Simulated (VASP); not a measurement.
Write the native input for VASP 6.6.1 that does the following.

- Task: single point
- Functional: LDA
- Potentials or basis: VASP PAW LDA potentials, release 64 (Ti_sv, C)
- Cutoff: 600 eV
- k mesh: 16 × 16 × 16
- Occupations: gaussian, width 0.1 eV
- Spin: no spin polarisation
- Dipole correction: no
- Further INCAR settings: ALGO = Normal; EDIFF = 1e-06; NBANDS = 15

The structure of TiC lies in POSCAR:

```
TiC
1.0
    0.0000000000      2.1303901212      2.1303901212
    2.1303901212      0.0000000000      2.1303901212
    2.1303901212      2.1303901212      0.0000000000
Ti C
1 1
Direct
    0.0000000000      0.0000000000      0.0000000000
    0.5000000000      0.5000000000      0.5000000000
```

These files were run (other wordings do the same):

INCAR

```
  ALGO = Normal
  EDIFF = 1E-6
  ENCUT = 600
  GGA = CA
  GGA_COMPAT = F
  ISIF = 2
  ISMEAR = 0
  LASPH = T
  LCHARG = F
  LREAL = F
  LWAVE = F
  NBANDS = 15
  NELM = 120
  PREC = Accurate
  SIGMA = 0.1
```

KPOINTS

```
k-points
0
Gamma
  16 16 16
```

Potentials or basis: VASP PAW LDA potentials, release 64 (Ti_sv, C).

Launch:

```sh
$ cat potpaw_LDA.64/Ti_sv/POTCAR potpaw_LDA.64/C/POTCAR > POTCAR
$ mpirun -np 1 vasp_std > vasp.out
```

It gave:

The pressure is 0.6 GPa and the band gap on the k mesh is zero (bands 8 and 9 overlap by 1.07 eV).

It took 18 s on 1 thread of Intel Xeon 8481C (shared host), peak memory 0.17 GiB.
